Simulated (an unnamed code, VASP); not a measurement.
**One calculation of PbS, two programs**

```
Pb S
1.0
     0.00000    2.98809    2.98809
     2.98809    0.00000    2.98809
     2.98809    2.98809    0.00000
Pb S
1 1
Direct
  0.50000 0.50000 0.50000
  0.00000 0.00000 0.00000
```

Alike in both runs: task single point; functional LDA; k mesh 6 × 6 × 6; occupations gaussian, width 0.1 eV; no spin polarisation.

```csv
,VASP,unnamed code
version,VASP 6.6.1,unnamed code
potentials or method,"VASP PAW LDA potentials, release 64 (Pb_d, S), cutoff 500 eV","scalar-relativistic, plane waves, PAW"
valence electrons in the cell,20,20
```

|  | VASP | unnamed code | unnamed code less VASP |
| --- | --- | --- | --- |
| gap on the k mesh at the Fermi level (eV) | 0.29 | 0.32 | +0.029 |
| least direct gap on the mesh (eV) | 0.29 | 0.32 | +0.029 |
| pressure (GPa) | -3.7 | -3.8 | -0.03 |

LDA's correlation is that of Perdew and Zunger in VASP and of Perdew and Wang (1992) in the unnamed code.

Spin-orbit coupling is off throughout.

How long it took:

|  | VASP | unnamed code |
| --- | --- | --- |
| wall time | not given | 1.1 s |
| run on | 1 core | 2 threads |
| processor | Intel Xeon Platinum 8559C (Emerald Rapids) | Arm Neoverse V1 |
| launch command | `mpirun -np 1 vasp_std > vasp.out` | `dft run input.yaml --threads 2 --pin off --max-ram 5120MiB --backend cpu --events-out ev --progress --plain --runs-dir out` |

Each run was timed once on a shared host, so it is rough. A run may also have computed things that aren't shown. The unnamed code was a development build. These times show the scale of the cost.
